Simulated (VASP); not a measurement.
# SnGe2 (P-3m1) in VASP: single point with PBE

Aim: the single point of SnGe2 with PBE.

Everything below comes from runs of VASP 6.6.1. Logs are shortened: lines on timing, memory, paths and dates and some standing lists are left out, and cuts for length are marked.

### Step 1. The cell of the first run

Symmetry: P-3m1, No. 164, trigonal system. The conventional cell has a = 4.242 Å, b = 4.242 Å, c = 10.358 Å, α = 90.00°, β = 90.00°, γ = 120.00°. Within 3.2 Å of Ge (site symmetry 3m) lie 1 Ge at 2.45 Å and 3 Sn at 2.62 Å. Within 3.4 Å of Ge (site symmetry 3m) lie 3 Ge at 2.56 Å and 1 Sn at 2.66 Å. Sn (site symmetry 3m) has 4 Ge at 2.62 to 2.66 Å within 3.5 Å.

### Step 2. Single point, PBE

The input, INCAR:

```
PREC     = Accurate       # precision mode
ENCUT    = 520            # plane-wave cutoff, eV
EDIFF    = 1E-6           # SCF threshold, eV
ISMEAR   = -1             # smearing method
SIGMA    = 0.02           # smearing width, eV
LREAL    = F              # projectors in reciprocal space
LASPH    = T              # aspherical terms in the spheres
NELM     = 100            # most SCF steps
ALGO     = Normal         # electronic algorithm
ISIF     = 2              # what is computed and relaxed
LWAVE    = F              # write WAVECAR
LCHARG   = F              # write CHGCAR
GGA      = PE             # functional
NBANDS   = 51             # bands
```

The input, KPOINTS:

```
Automatic mesh
0
Gamma
  12 12 4
```

The input, POSCAR:

```
SnGe2
1.0
    4.2416974336      0.0000000000      0.0000000000
   -2.1208487168      3.6734177327      0.0000000000
    0.0000000000      0.0000000000     10.3577214411
Ge Sn
4 2
Direct
    0.0000000000      0.0000000000      0.8818589599
    0.6666666667      0.3333333333      0.5355174598
    0.3333333333      0.6666666667      0.4644825402
    0.0000000000      0.0000000000      0.1181410401
    0.3333333333      0.6666666667      0.2080188590
    0.6666666667      0.3333333333      0.7919811410
```

Potentials or basis: VASP PAW PBE potentials, release 64 (Ge_d, Sn_d).

On the command line:

```bash
$ cat potpaw_PBE.64/Ge_d/POTCAR potpaw_PBE.64/Sn_d/POTCAR > POTCAR
$ mpirun -np 1 vasp_std > vasp.out
```

OUTCAR:

```text
PREC = Accurate
   ENCUT = 520
   EDIFF = 1E-6
   ISMEAR = -1
   LREAL = F
   LASPH = T
   NELM = 100
   ISIF = 2
   GGA = PE

 ion  position               nearest neighbor table
   1  0.000  0.000  0.882-   4 2.45   6 2.62   6 2.62   6 2.62
   2  0.667  0.333  0.536-   3 2.56   3 2.56   3 2.56   6 2.66
   3  0.333  0.667  0.464-   2 2.56   2 2.56   2 2.56   5 2.66
   4  0.000  0.000  0.118-   1 2.45   5 2.62   5 2.62   5 2.62
   5  0.333  0.667  0.208-   4 2.62   4 2.62   4 2.62   3 2.66
   6  0.667  0.333  0.792-   1 2.62   1 2.62   1 2.62   2 2.66

  LATTYP: Found a hexagonal cell.
 ALAT       =     4.2416974336
 C/A-ratio  =     2.4418812523

  Lattice vectors:

 A1 = (   4.2416974336,   0.0000000000,   0.0000000000)
 A2 = (  -2.1208487168,   3.6734177327,   0.0000000000)
 A3 = (   0.0000000000,   0.0000000000,  10.3577214411)

Analysis of symmetry for initial positions (statically):
=====================================================================
 Subroutine PRICEL returns:
 Original cell was already a primitive cell.

 Routine SETGRP: Setting up the symmetry group for a
 hexagonal supercell.

 Subroutine GETGRP returns: Found 12 space group operations
 (whereof 12 operations were pure point group operations)
 out of a pool of 24 trial point group operations.

The static configuration has the point symmetry D_3d.

Analysis of symmetry for dynamics (positions and initial velocities):
=====================================================================
 Subroutine PRICEL returns:
 Original cell was already a primitive cell.

 Routine SETGRP: Setting up the symmetry group for a
 hexagonal supercell.

 Subroutine GETGRP returns: Found 12 space group operations
 (whereof 12 operations were pure point group operations)
 out of a pool of 24 trial point group operations.

The dynamic configuration has the point symmetry D_3d.

 Subroutine INISYM returns: Found 12 space group operations
 (whereof 12 operations are pure point group operations),
 and found     1 'primitive' translations

----------------------------------------------------------------------------------------

                                     Primitive cell

  volume of cell :     161.3891

[... 94 lines left out ...]
   ENCUT  =  520.0 eV  38.22 Ry    6.18 a.u.   7.89  7.89 19.26*2*pi/ulx,y,z
   NELM   =    100;   NELMIN=  2; NELMDL= -5     # of ELM steps
   EDIFF  = 0.1E-05   stopping-criterion for ELM
   LREAL  =      F    real-space projection
   EDIFFG = 0.1E-04   stopping-criterion for IOM
   NSW    =      0    number of steps for IOM
   IBRION =     -1    ionic relax: 0-MD 1-quasi-New 2-CG
   NFREE  =      0    steps in history (QN), initial steepest desc. (CG)
   ISIF   =      2    stress and relaxation
   ISYM   =      2    0-nonsym 1-usesym 2-fastsym
   POTIM  = 0.5000    time-step for ionic-motion
   TEBEG  =    0.0;   TEEND  =   0.0 temperature during run
   PSTRESS=    0.0 pullay stress
   NELECT =      84.0000    total number of electrons
   NUPDOWN=      -1.0000    fix difference up-down
   EMIN   =  10.00;   EMAX   =-10.00  energy-range for DOS
   EFERMI =   0.00;   METHOD = LEGACY
   ISMEAR =    -1;   SIGMA  =   0.02  broadening in eV -4-tet -1-fermi 0-gaus
   EFERMI_NEDOS =   21; number of points for ismear=-14 and -15
   IALGO  =     38    algorithm
   IMIX   =      4    mixing-type and parameters
     AMIX     =   0.40;   BMIX     =  1.00
     AMIX_MAG =   1.60;   BMIX_MAG =  1.00
  volume/ion in A,a.u.               =      26.90       181.52
  Fermi-wavevector in a.u.,A,eV,Ry     =   1.316871  2.488525 23.594527  1.734149
  Thomas-Fermi vector in A             =   2.446952
   LORBIT       =      0    0 simple, 1 ext, 2 COOP (PROOUT), +10 PAW based schemes
   GGA     = PE    functional components
   LHFCALC =     F    Hartree Fock is set to
   AEXX    =    0.0000 exact exchange contribution
   IVDW    =     0    specifies the selected vdW correction
   LEPSILON=     F    determine dielectric tensor
   LRPA    =     F    only Hartree local field effects (RPA)
 non-spin polarized calculation
  energy-cutoff  :      520.00
  volume of cell :      161.39
 maximum number of plane-waves:      4377
   NGX = 15   NGY = 15   NGZ = 39

 number of electron      84.0000027 magnetization

 Free energy of the ion-electron system (eV)
  ---------------------------------------------------
  ext. energy  EPLUGINS =         0.00000000
  ---------------------------------------------------
  free energy    TOTEN  =       -25.42179614 eV

  energy without entropy =      -25.42092318  energy(sigma->0) =      -25.42135966

 E-fermi :   5.1560     XC(G=0):  -9.4256

 val. band max:        5.1381260775   @ k =   0.0000   0.0000   0.0000
 cond. band min:       5.1634064277   @ k =   0.4167   0.0000   0.5000
 fundamental gap:      0.0252803502
 Fermi energy:         5.1560087433

 k-point     1 :       0.0000    0.0000    0.0000
  band No.  band energies     occupation
      1     -19.8003      2.00000
      2     -19.8003      2.00000
      3     -19.7544      2.00000
      4     -19.7544      2.00000
      5     -19.7345      2.00000
      6     -19.6920      2.00000
[... 1285 lines left out ...]
     50       9.1945      0.00000
     51       9.3299      0.00000

 [... further k-points ...]

------------------------ aborting loop because EDIFF is reached ----------------------------------------

  FORCE on cell =-STRESS in cart. coord.  units (eV):
  Direction    XX          YY          ZZ          XY          YZ          ZX
  --------------------------------------------------------------------------------------
  -------------------------------------------------------------------------------------
  Total        2.0318741      2.0318741      2.6097456      0.0000000      0.0000000     -0.0000000
  in kB       20.1712657     20.1712657     25.9080384      0.0000000      0.0000000     -0.0000000
  external PRESSURE =      22.0835232 kB  Pullay stress =       0.0000000 kB

 VOLUME and BASIS-vectors are now :
 -----------------------------------------------------------------------------
  energy-cutoff  :      520.00
  volume of cell :      161.39
      direct lattice vectors                 reciprocal lattice vectors
     4.241697434  0.000000000  0.000000000     0.235754675  0.136113025  0.000000000
    -2.120848717  3.673417733  0.000000000     0.000000000  0.272226050  0.000000000
     0.000000000  0.000000000 10.357721441     0.000000000  0.000000000  0.096546331

 POSITION                                       TOTAL-FORCE (eV/Angst)
 -----------------------------------------------------------------------------------
      0.00000      0.00000      9.13405        -0.000000      0.000000     -0.051074
      2.12085      1.22447      5.54674         0.000000      0.000000      0.053325
     -0.00000      2.44895      4.81098        -0.000000      0.000000     -0.053325
      0.00000      0.00000      1.22367        -0.000000      0.000000      0.051074
     -0.00000      2.44895      2.15460         0.000000     -0.000000      0.013149
      2.12085      1.22447      8.20312        -0.000000      0.000000     -0.013149
 -----------------------------------------------------------------------------------
    total drift:                               -0.000000      0.000000      0.000000

  FREE ENERGIE OF THE ION-ELECTRON SYSTEM (eV)
  ---------------------------------------------------
  free  energy   TOTEN  =       -25.4217961380 eV

  energy  without entropy=      -25.4209231800  energy(sigma->0) =      -25.42135966
```

OSZICAR:

```text
N       E                     dE             d eps       ncg     rms          rms(c)
DAV:   1     0.923253790465E+03    0.92325E+03   -0.41144E+04  8035   0.386E+03
DAV:   2     0.177057354839E+03   -0.74620E+03   -0.72560E+03  7038   0.964E+02
DAV:   3    -0.987669026616E+01   -0.18693E+03   -0.18384E+03  7402   0.271E+02
DAV:   4    -0.252814784679E+02   -0.15405E+02   -0.15284E+02  8254   0.880E+01
DAV:   5    -0.257101119870E+02   -0.42863E+00   -0.42789E+00  7927   0.163E+01    0.556E+00
DAV:   6    -0.254903745214E+02    0.21974E+00   -0.30193E-01 10061   0.426E+00    0.321E+00
DAV:   7    -0.254165533382E+02    0.73821E-01   -0.28642E-01  8109   0.301E+00    0.460E-01
DAV:   8    -0.254193785797E+02   -0.28252E-02   -0.42041E-02  8024   0.194E+00    0.200E-01
DAV:   9    -0.254209536385E+02   -0.15751E-02   -0.60234E-03  8153   0.488E-01    0.987E-02
DAV:  10    -0.254216430991E+02   -0.68946E-03   -0.98262E-04  9959   0.145E-01    0.351E-02
DAV:  11    -0.254217838947E+02   -0.14080E-03   -0.19586E-04  7784   0.918E-02    0.111E-02
DAV:  12    -0.254217920681E+02   -0.81734E-05   -0.20949E-05  7486   0.294E-02    0.431E-03
DAV:  13    -0.254217958925E+02   -0.38244E-05   -0.90341E-06  6026   0.112E-02    0.199E-03
DAV:  14    -0.254217961380E+02   -0.24543E-06   -0.62950E-07  4953   0.742E-03
   1 F= -.25421796E+02 E0= -.25421360E+02  d E =-.872958E-03
```

Run time: 9.1 min. Hardware: 1 thread of Intel Xeon 8481C, shared host; peak memory 0.57 GiB.

What came out:

| Property | Result |
| --- | --- |
| Free energy | -25.4218 eV |
| Pressure | 2.2 GPa |
| Largest force | 0.053 eV/Å |
| Band gap on the k mesh | zero (bands 42 and 43 overlap by 0.26 eV) |

Forces on the atoms (eV/Å):
```
Ge   0.000  0.000 -0.051
Ge   0.000  0.000  0.053
Ge   0.000  0.000 -0.053
Ge   0.000  0.000  0.051
Sn   0.000  0.000  0.013
Sn   0.000  0.000 -0.013
```

Caveat: semilocal functionals underestimate gaps, and a narrow one can read as zero; spin-orbit coupling is left out, which moves the levels of the heavy elements.

The gap in the log of VASP goes by the Fermi energy; the results here count the filled bands.